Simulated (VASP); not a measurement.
# MgI2 (Fm-3m) in VASP: further runs

Aim: see how the results for MgI2 move with the level of theory and the settings. Levels: PBE, r2SCAN, HSE06. Tasks: single point.

Everything below comes from runs of VASP 6.6.1. Logs are shortened: lines on timing, memory, paths and dates and some standing lists are left out, and cuts for length are marked.

**1. The cell of the first run**

Symmetry: Fm-3m, No. 225, cubic system. The conventional cell has a = 7.659 Å, b = 7.659 Å, c = 7.659 Å, α = 90.00°, β = 90.00°, γ = 90.00°. Mg (site symmetry m-3m) has 8 I at 3.32 Å within 4.4 Å. Within 4.4 Å of I (site symmetry -43m) lie 4 Mg at 3.32 Å and 6 I at 3.83 Å.

**2. Single point, PBE (strain +2.0%)**

Input file INCAR:

```
PREC     = Accurate       # precision mode
ENCUT    = 520            # plane-wave cutoff, eV
EDIFF    = 1E-6           # SCF threshold, eV
ISMEAR   = -1             # smearing method
SIGMA    = 0.02           # smearing width, eV
LREAL    = F              # projectors in reciprocal space
LASPH    = T              # aspherical terms in the spheres
NELM     = 80             # most SCF steps
ALGO     = Normal         # electronic algorithm
ISIF     = 2              # what is computed and relaxed
LWAVE    = F              # write WAVECAR
LCHARG   = F              # write CHGCAR
GGA      = PE             # functional
NBANDS   = 15             # bands
```

Input file KPOINTS:

```
regular mesh
0
Gamma
  6 6 6
```

Input file POSCAR:

```
MgI2
1.0
    0.0000000000      3.8293327082      3.8293327082
    3.8293327082      0.0000000000      3.8293327082
    3.8293327082      3.8293327082      0.0000000000
Mg I
1 2
Direct
    0.0000000000      0.0000000000      0.0000000000
    0.2500000000      0.2500000000      0.2500000000
    0.7500000000      0.7500000000      0.7500000000
```

Potentials or basis: VASP PAW PBE potentials, release 64 (Mg, I).

Run with:

```bash
$ cat potpaw_PBE.64/Mg/POTCAR potpaw_PBE.64/I/POTCAR > POTCAR
$ mpirun -np 1 vasp_std > vasp.out
```

OUTCAR:

```text
PREC = Accurate
   ENCUT = 520
   EDIFF = 1E-6
   ISMEAR = -1
   LREAL = F
   LASPH = T
   NELM = 80
   ISIF = 2
   GGA = PE

 ion  position               nearest neighbor table
   1  0.000  0.000  0.000-   2 3.32   3 3.32   3 3.32   3 3.32   3 3.32   2 3.32   2 3.32   2 3.32

   2  0.250  0.250  0.250-   1 3.32   1 3.32   1 3.32   1 3.32
   3  0.750  0.750  0.750-   1 3.32   1 3.32   1 3.32   1 3.32

  LATTYP: Found a face centered cubic cell.
 ALAT       =     7.6586654164

  Lattice vectors:

 A1 = (   0.0000000000,   3.8293327082,   3.8293327082)
 A2 = (   3.8293327082,   0.0000000000,   3.8293327082)
 A3 = (   3.8293327082,   3.8293327082,   0.0000000000)

Analysis of symmetry for initial positions (statically):
=====================================================================
 Subroutine PRICEL returns:
 Original cell was already a primitive cell.

 Routine SETGRP: Setting up the symmetry group for a
 face centered cubic supercell.

 Subroutine GETGRP returns: Found 48 space group operations
 (whereof 48 operations were pure point group operations)
 out of a pool of 48 trial point group operations.

The static configuration has the point symmetry O_h .

Analysis of symmetry for dynamics (positions and initial velocities):
=====================================================================
 Subroutine PRICEL returns:
 Original cell was already a primitive cell.

 Routine SETGRP: Setting up the symmetry group for a
 face centered cubic supercell.

 Subroutine GETGRP returns: Found 48 space group operations
 (whereof 48 operations were pure point group operations)
 out of a pool of 48 trial point group operations.

The dynamic configuration has the point symmetry O_h .

 Subroutine INISYM returns: Found 48 space group operations
 (whereof 48 operations are pure point group operations),
 and found     1 'primitive' translations

----------------------------------------------------------------------------------------

                                     Primitive cell

  volume of cell :     112.3051

  direct lattice vectors                    reciprocal lattice vectors
     0.000000000  3.829332708  3.829332708    -0.130571052  0.130571052  0.130571052
     3.829332708  0.000000000  3.829332708     0.130571052 -0.130571052  0.130571052
     3.829332708  3.829332708  0.000000000     0.130571052  0.130571052 -0.130571052

  length of vectors
[... 85 lines left out ...]
   PSTRESS=    0.0 pullay stress
   NELECT =      16.0000    total number of electrons
   NUPDOWN=      -1.0000    fix difference up-down
   EMIN   =  10.00;   EMAX   =-10.00  energy-range for DOS
   EFERMI =   0.00;   METHOD = LEGACY
   ISMEAR =    -1;   SIGMA  =   0.02  broadening in eV -4-tet -1-fermi 0-gaus
   EFERMI_NEDOS =   21; number of points for ismear=-14 and -15
   IALGO  =     38    algorithm
   IMIX   =      4    mixing-type and parameters
     AMIX     =   0.40;   BMIX     =  1.00
     AMIX_MAG =   1.60;   BMIX_MAG =  1.00
  volume/ion in A,a.u.               =      37.44       252.62
  Fermi-wavevector in a.u.,A,eV,Ry     =   0.855031  1.615774  9.946914  0.731078
  Thomas-Fermi vector in A             =   1.971718
   LORBIT       =      0    0 simple, 1 ext, 2 COOP (PROOUT), +10 PAW based schemes
   GGA     = PE    functional components
   LHFCALC =     F    Hartree Fock is set to
   AEXX    =    0.0000 exact exchange contribution
   IVDW    =     0    specifies the selected vdW correction
   LEPSILON=     F    determine dielectric tensor
   LRPA    =     F    only Hartree local field effects (RPA)
 non-spin polarized calculation
  energy-cutoff  :      520.00
  volume of cell :      112.31
 maximum number of plane-waves:      3044
   NGX = 21   NGY = 21   NGZ = 21

 number of electron      16.0000000 magnetization

 Free energy of the ion-electron system (eV)
  ---------------------------------------------------
  ext. energy  EPLUGINS =         0.00000000
  ---------------------------------------------------
  free energy    TOTEN  =        -6.37714539 eV

  energy without entropy =       -6.37714533  energy(sigma->0) =       -6.37714536

 E-fermi :   2.9140     XC(G=0):  -7.8917

 val. band max:        2.6640091260   @ k =   0.5000   0.5000   0.0000
 cond. band min:       3.1415497553   @ k =   0.0000   0.0000   0.0000
 fundamental gap:      0.4775406292
 Fermi energy:         2.9139501778

 k-point     1 :       0.0000    0.0000    0.0000
  band No.  band energies     occupation
      1      -9.9476      2.00000
      2      -8.6065      2.00000
      3      -0.0177      2.00000
      4      -0.0177      2.00000
      5      -0.0177      2.00000
      6       1.6724      2.00000
      7       1.6724      2.00000
      8       1.6724      2.00000
      9       3.1415      0.00002
     10       5.9343      0.00000
     11       5.9343      0.00000
     12       5.9343      0.00000
     13       8.0352      0.00000
     14       8.0352      0.00000
[... 257 lines left out ...]
      2      -9.1369      2.00000
      3      -1.6705      2.00000
      4      -0.9520      2.00000
      5      -0.1800      2.00000
      6       1.2157      2.00000
      7       2.3130      2.00000
      8       2.5566      2.00000
      9       4.3239      0.00000
     10       7.3818      0.00000
     11       7.4699      0.00000
     12       8.4292      0.00000
     13       9.9641      0.00000
     14      10.2203      0.00000
     15      10.4409      0.00000

------------------------ aborting loop because EDIFF is reached ----------------------------------------

  FORCE on cell =-STRESS in cart. coord.  units (eV):
  Direction    XX          YY          ZZ          XY          YZ          ZX
  --------------------------------------------------------------------------------------
  -------------------------------------------------------------------------------------
  Total       -0.9385122     -0.9385122     -0.9385122     -0.0000000      0.0000000     -0.0000000
  in kB      -13.3890943    -13.3890943    -13.3890943     -0.0000000      0.0000000     -0.0000000
  external PRESSURE =     -13.3890943 kB  Pullay stress =       0.0000000 kB

 VOLUME and BASIS-vectors are now :
 -----------------------------------------------------------------------------
  energy-cutoff  :      520.00
  volume of cell :      112.31
      direct lattice vectors                 reciprocal lattice vectors
     0.000000000  3.829332708  3.829332708    -0.130571052  0.130571052  0.130571052
     3.829332708  0.000000000  3.829332708     0.130571052 -0.130571052  0.130571052
     3.829332708  3.829332708  0.000000000     0.130571052  0.130571052 -0.130571052

 POSITION                                       TOTAL-FORCE (eV/Angst)
 -----------------------------------------------------------------------------------
      0.00000      0.00000      0.00000        -0.000000      0.000000      0.000000
      1.91467      1.91467      1.91467         0.000000     -0.000000     -0.000000
      5.74400      5.74400      5.74400         0.000000     -0.000000      0.000000
 -----------------------------------------------------------------------------------
    total drift:                                0.000000     -0.000000      0.000000

  FREE ENERGIE OF THE ION-ELECTRON SYSTEM (eV)
  ---------------------------------------------------
  free  energy   TOTEN  =        -6.3771453854 eV

  energy  without entropy=       -6.3771453304  energy(sigma->0) =       -6.37714536
```

OSZICAR:

```text
N       E                     dE             d eps       ncg     rms          rms(c)
DAV:   1     0.777903195303E+02    0.77790E+02   -0.57498E+03   480   0.832E+02
DAV:   2    -0.834746985132E-01   -0.77874E+02   -0.69484E+02   644   0.131E+02
DAV:   3    -0.677935868271E+01   -0.66959E+01   -0.66652E+01   620   0.430E+01
DAV:   4    -0.691174156222E+01   -0.13238E+00   -0.13238E+00   622   0.723E+00
DAV:   5    -0.691334789884E+01   -0.16063E-02   -0.16063E-02   634   0.750E-01    0.406E+00
DAV:   6    -0.648673612094E+01    0.42661E+00   -0.26825E-01   536   0.254E+00    0.258E+00
DAV:   7    -0.638096333390E+01    0.10577E+00   -0.19254E-01   536   0.216E+00    0.101E+00
DAV:   8    -0.637788713281E+01    0.30762E-02   -0.24734E-02   557   0.792E-01    0.118E-01
DAV:   9    -0.637713758430E+01    0.74955E-03   -0.20732E-03   578   0.267E-01    0.513E-02
DAV:  10    -0.637713064040E+01    0.69439E-05   -0.14268E-04   585   0.656E-02    0.314E-02
DAV:  11    -0.637714748260E+01   -0.16842E-04   -0.30066E-05   515   0.343E-02    0.104E-02
DAV:  12    -0.637714529677E+01    0.21858E-05   -0.27715E-06   599   0.103E-02    0.262E-03
DAV:  13    -0.637714538539E+01   -0.88624E-07   -0.38506E-07   380   0.402E-03
   1 F= -.63771454E+01 E0= -.63771454E+01  d E =-.549434E-07
```

stdout:

```text
POSCAR found type information on POSCAR MgI
 POSCAR found :  2 types and       3 ions
 scaLAPACK will be used
 LDA part: xc-table for (Slater+PW92), standard interpolation
 POSCAR, INCAR and KPOINTS ok, starting setup
 FFT: planning ... GRIDC
 FFT: planning ... GRID_SOFT
 FFT: planning ... GRID
 WAVECAR not read
 entering main loop
```

Run time: 24 s. Hardware: 1 thread of AMD EPYC 7R13 (Zen 3), shared host; peak memory 0.22 GiB.

What came out:

* Free energy: -6.3771 eV
* Pressure: -1.3 GPa
* Band gap on the k mesh: 0.48 eV (least direct gap 1.17 eV)

Caveat: the cell differs from its parent crystal (strain +2.0%); the structure was generated, so it needn't be the stable form of MgI2; semilocal functionals underestimate gaps, and a narrow one can read as zero; spin-orbit coupling is left out, which moves the levels of the heavy elements. A k mesh can miss the band edges.

**3. Single point, r2SCAN (strain +2.0%)**

POSCAR is that of step 2.

Input file INCAR.step1:

```
SYSTEM = MgI2
ALGO     = Normal         ! electronic algorithm
EDIFF    = 1E-4           ! SCF threshold, eV
ENCUT    = 520            ! plane-wave cutoff, eV
GGA      = PE             ! functional
ISMEAR   = 0              ! smearing method
LASPH    = .True.         ! aspherical terms in the spheres
LCHARG   = .False.        ! write CHGCAR
LREAL    = .False.        ! projectors in reciprocal space
LWAVE    = .True.         ! write WAVECAR
NBANDS   = 15             ! bands
NELM     = 60             ! most SCF steps
PREC     = Accurate       ! precision mode
SIGMA    = 0.01           ! smearing width, eV
```

Input file INCAR.step2:

```
SYSTEM = MgI2
ALGO     = Normal         ! electronic algorithm
EDIFF    = 1E-6           ! SCF threshold, eV
ENCUT    = 520            ! plane-wave cutoff, eV
ISIF     = 2              ! what is computed and relaxed
ISMEAR   = 0              ! smearing method
ISTART   = 1            
LASPH    = .True.         ! aspherical terms in the spheres
LCHARG   = .False.        ! write CHGCAR
LMIXTAU  = .True.       
LREAL    = .False.        ! projectors in reciprocal space
LWAVE    = .False.        ! write WAVECAR
METAGGA  = R2SCAN         ! meta-GGA
NBANDS   = 15             ! bands
NELM     = 60             ! most SCF steps
PREC     = Accurate       ! precision mode
SIGMA    = 0.01           ! smearing width, eV
```

Input file KPOINTS:

```
k-points
0
Gamma
  6 6 6
  0 0 0
```

Potentials or basis: VASP PAW PBE potentials, release 64 (Mg, I).

Run with:

```bash
$ cat potpaw_PBE.64/Mg/POTCAR potpaw_PBE.64/I/POTCAR > POTCAR
$ cp INCAR.step1 INCAR
$ mpirun -np 1 vasp_std > vasp.out
$ cp INCAR.step2 INCAR
$ mpirun -np 1 vasp_std > vasp.out
```

It took 1.7 min on 1 thread of AMD EPYC 7R13 (Zen 3), shared host; peak memory 0.24 GiB.

The run converged. Its results:

| Property | Result |
| --- | --- |
| Free energy | -55.4209 eV |
| Pressure | -1.7 GPa |
| Band gap on the k mesh | 1.17 eV (least direct gap 1.63 eV) |

Levels at points of the mesh, in eV from the valence-band top:
```tsv
k point	band 5	band 6	band 7	band 8	band 9	band 10	band 11	band 12
(0.00, 0.00, 0.00)	-2.77	-1.03	-1.03	-1.03	1.17	3.70	3.70	3.70
(0.50, 0.00, 0.00)	-2.32	-2.32	-2.08	-2.08	3.08	5.61	5.61	6.31
(0.50, 0.50, 0.00)	-3.51	-0.47	-0.47	0.00	1.63	4.69	6.88	6.95
```

Caveat: the cell differs from its parent crystal (strain +2.0%); the structure was generated, so it needn't be the stable form of MgI2; the PAW data sets were made with another functional, which shifts forces and pressure a little; spin-orbit coupling is left out, which moves the levels of the heavy elements. A k mesh can miss the band edges.

**4. Single point, HSE06 (strain +2.0%)**

POSCAR is that of step 3.

Input file INCAR.step1:

```
SYSTEM = MgI2
ALGO = Normal
EDIFF = 1E-5
ENCUT = 520
GGA = PE
ISIF = 2
ISMEAR = 0
LASPH = .TRUE.
LCHARG = .FALSE.
LREAL = .FALSE.
LWAVE = .TRUE.
NBANDS = 15
NELM = 100
PREC = Accurate
SIGMA = 0.01
```

Input file INCAR.step2:

```
SYSTEM = MgI2
ALGO = Normal
EDIFF = 1E-6
ENCUT = 520
GGA = PE
HFSCREEN = 0.2079
ISIF = 2
ISMEAR = 0
ISTART = 1
LASPH = .TRUE.
LCHARG = .FALSE.
LHFCALC = .TRUE.
LREAL = .FALSE.
LWAVE = .FALSE.
NBANDS = 15
NELM = 100
PREC = Accurate
PRECFOCK = Normal
SIGMA = 0.01
```

Input file KPOINTS:

```
k-points
0
G
  4 4 4
  0 0 0
```

Run with:

```bash
$ cat potpaw_PBE.64/Mg/POTCAR potpaw_PBE.64/I/POTCAR > POTCAR
$ cp INCAR.step1 INCAR
$ mpirun -np 1 vasp_std > vasp.out
$ cp INCAR.step2 INCAR
$ mpirun -np 1 vasp_std > vasp.out
```

Run time: 14 min. Hardware: 1 thread of AMD EPYC 7R13 (Zen 3), shared host; peak memory 0.34 GiB.

It converged, with:

* Free energy: -7.7195 eV
* Pressure: -2.0 GPa
* Band gap on the k mesh: 1.25 eV (least direct gap 1.92 eV)

Levels at points of the mesh, in eV from the valence-band top:
| k point | band 5 | band 6 | band 7 | band 8 | band 9 | band 10 | band 11 | band 12 |
| --- | --- | --- | --- | --- | --- | --- | --- | --- |
| (0.00, 0.00, 0.00) | -2.92 | -1.08 | -1.08 | -1.08 | 1.25 | 4.08 | 4.08 | 4.08 |
| (0.50, 0.00, 0.00) | -2.45 | -2.45 | -2.19 | -2.19 | 3.34 | 6.00 | 6.00 | 6.79 |
| (0.50, 0.50, 0.00) | -3.70 | -0.48 | -0.48 | 0.00 | 1.92 | 4.90 | 7.35 | 7.35 |

Caveat: the cell differs from its parent crystal (strain +2.0%); the structure was generated, so it needn't be the stable form of MgI2; the PAW data sets were made with another functional, which shifts forces and pressure a little; spin-orbit coupling is left out, which moves the levels of the heavy elements. A k mesh can miss the band edges.

**5. Summary**

| level | k mesh | smearing | grid for exact exchange (PRECFOCK) | share of exact exchange | screening parameter | gap on the mesh (eV) | pressure (GPa) |
| --- | --- | --- | --- | --- | --- | --- | --- |
| PBE | 6 × 6 × 6 | fermi-dirac 0.02 eV | - | - | - | 0.48 | -1.3 |
| r2SCAN | 6 × 6 × 6 | gaussian 0.01 eV | - | - | - | 1.17 | -1.7 |
| HSE06 | 4 × 4 × 4 | gaussian 0.01 eV | Normal | 0.25 | 0.2079 1/Å | 1.25 | -2.0 |

Alike in all rows: task single point; potentials or basis VASP PAW PBE potentials, release 64 (Mg, I); no spin polarisation; cell as given; cutoff (eV) 520.

Caveats: the structure was generated, so it needn't be the stable form of MgI2; spin-orbit coupling is left out, which moves the levels of the heavy elements; the PAW data sets were made with another functional, which shifts forces and pressure a little (at least some runs); semilocal functionals underestimate gaps, and a narrow one can read as zero (at least some runs).

Total energies depend on the potentials used, so only differences within one code and one set of settings carry meaning.
